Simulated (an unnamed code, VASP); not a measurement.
## SnO2 in VASP and in the unnamed code

Contents of INCAR:

```
PREC = Accurate ; ENCUT = 600
EDIFF = 1E-6 ; ISMEAR = 0
SIGMA = 0.1 ; LREAL = False
LASPH = True ; NELM = 60
ALGO = Normal ; ISIF = 3
LWAVE = False ; LCHARG = False
GGA = CA ; IBRION = 2
NSW = 100 ; EDIFFG = -0.05
```

Contents of KPOINTS:

```
Automatic mesh
0
Gamma
  4 4 4
```

POSCAR

```
SnO2
1.0
   -3.2488970000      3.4144700000      3.4140210000
    3.2488970000     -3.4144700000      3.4140210000
    3.2488970000      3.4144700000     -3.4140210000
Sn O
4 8
Direct
    0.9964010000      0.2464010000      0.7500000000
    0.0035990000      0.7535990000      0.2500000000
    0.5000000000      0.5000000000      0.5000000000
    0.5000000000      0.0000000000      0.0000000000
    0.1935040000      0.1962260000      0.5027220000
    0.6975650000      0.7540600000      0.9435050000
    0.1935040000      0.6907820000      0.9972780000
    0.3105550000      0.7540600000      0.5564950000
    0.6894450000      0.2459400000      0.4435050000
    0.3024350000      0.2459400000      0.0564950000
    0.8064960000      0.3092180000      0.0027220000
    0.8064960000      0.8037740000      0.4972780000
```

Input for the unnamed code:

```yaml
crystal:
  lattice:
    - [-3.248897, 3.41447, 3.414021]
    - [3.248897, -3.41447, 3.414021]
    - [3.248897, 3.41447, -3.414021]
  atoms:
    - { symbol: Sn, position: [0.996401, 0.246401, 0.75] }
    - { symbol: Sn, position: [0.003599, 0.753599, 0.25] }
    - { symbol: Sn, position: [0.5, 0.5, 0.5] }
    - { symbol: Sn, position: [0.5, 0.0, 0.0] }
    - { symbol: O, position: [0.193504, 0.196226, 0.502722] }
    - { symbol: O, position: [0.697565, 0.75406, 0.943505] }
    - { symbol: O, position: [0.193504, 0.690782, 0.997278] }
    - { symbol: O, position: [0.310555, 0.75406, 0.556495] }
    - { symbol: O, position: [0.689445, 0.24594, 0.443505] }
    - { symbol: O, position: [0.302435, 0.24594, 0.056495] }
    - { symbol: O, position: [0.806496, 0.309218, 0.002722] }
    - { symbol: O, position: [0.806496, 0.803774, 0.497278] }
basis:
  ecutwfc: 420
kpoints:
  mp_grid: { grid: [4, 4, 4] }
hamiltonian:
  xc: lda
scf:
  occupations: { method: gaussian, width: 0.1 }
output:
  forces: true
  stress: true
  eigenvalues: true
relax:
  adjacent_minimum: "off"
  f_tol: 0.05
  max_steps: 80
  cell: { stress_tol: 0.5 }
```

Alike in both runs: task relaxation of cell and atoms; functional LDA; k mesh 4 × 4 × 4; occupations gaussian, width 0.1 eV; no spin polarisation.

```csv
,VASP,unnamed code
version,VASP 6.6.1,unnamed code
potentials or method,"VASP PAW LDA potentials, release 64 (Sn_d, O)","scalar-relativistic, plane waves, PAW"
plane-wave cutoff (eV),600,420
valence electrons in the cell,104,104
```

VASP gave:

```
gap on the k mesh at the Fermi level, each at its own relaxed structure (eV)  : 1.16
relaxed volume (Å³/atom)                                                      : 11.90
relaxed length of the cell vector where the two differ most in proportion (Å) : 5.706
```

Estimate the unnamed code's values.

gap on the k mesh at the Fermi level, each at its own relaxed structure (eV): 1.16; relaxed volume (Å³/atom): 11.86; relaxed length of the cell vector where the two differ most in proportion (Å): 5.699.

LDA's correlation is that of Perdew and Zunger in VASP and of Perdew and Wang (1992) in the unnamed code.

How long it took:

- unnamed code: 32 s of wall time on 2 threads of an Arm Neoverse V2, started by `dft run input.yaml --threads 2 --pin off --max-ram 5120MiB --backend cpu --events-out ev --progress --plain --runs-dir out`.

Each run was timed once on a host shared with other jobs, which can slow it. The unnamed code's time covers its whole relaxation, of 6 steps. The unnamed code was a development build.
